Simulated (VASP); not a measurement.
A run of VASP 6.6.1 is set up as follows.

Contents of INCAR:

```
SYSTEM = TaW2N4
PREC = Accurate
ENCUT = 600
EDIFF = 1E-6
ISMEAR = 0
SIGMA = 0.15
LREAL = .FALSE.
LASPH = .TRUE.
NELM = 120
ALGO = Normal
ISIF = 2
LWAVE = .FALSE.
LCHARG = .TRUE.
GGA = PE
LELF = .TRUE.
LVHAR = .TRUE.
NBANDS = 38
GGA_COMPAT = .FALSE.
```

Contents of KPOINTS:

```
regular mesh
0
G
  4 4 4
  0 0 0
```

POSCAR

```
TaW2N4
1.0
    0.0000000000      2.8784519735      5.2785657846
    2.8755049787      0.0000000000      5.2785657846
    2.8755049787      2.8784519735      0.0000000000
Ta W N
1 2 4
Direct
    0.0000000000      0.0000000000      0.0000000000
    0.3692856705      0.3692856705      0.6307143295
    0.6307143295      0.6307143295      0.3692856705
    0.0000000000      0.0000000000      0.5000000000
    0.5000000000      0.5000000000      0.0000000000
    0.2017333903      0.2017333903      0.7982666097
    0.7982666097      0.7982666097      0.2017333903
```

Potentials or basis: VASP PAW PBE potentials, release 64 (Ta_pv, W_sv, N).

Command:

```sh
$ cat potpaw_PBE.64/Ta_pv/POTCAR potpaw_PBE.64/W_sv/POTCAR potpaw_PBE.64/N/POTCAR > POTCAR
$ mpirun -np 1 vasp_std > vasp.out
```

(1) Estimate the pressure.

(2) What does it give for the largest force?

(3) Predict the band gap on the k mesh.

## Answers

(1) 1.1 GPa.

(2) 0.173 eV/Å.

(3) zero (an odd number of electrons rules out a gap without spin polarisation).

Caveat: the k points lie up to 0.41 Å⁻¹ apart, too coarse for converged energies and pressures of a metal; spin-orbit coupling is left out, which moves the levels of the heavy elements; an odd number of electrons without spin polarisation forces a metal; a magnetic or distorted state may lie lower.

Run time: the PBE single point behind this (7 atoms in its input) took 86 s of wall time on one MPI rank of Intel Xeon (Emerald Rapids). The host was shared, so the time is rough.
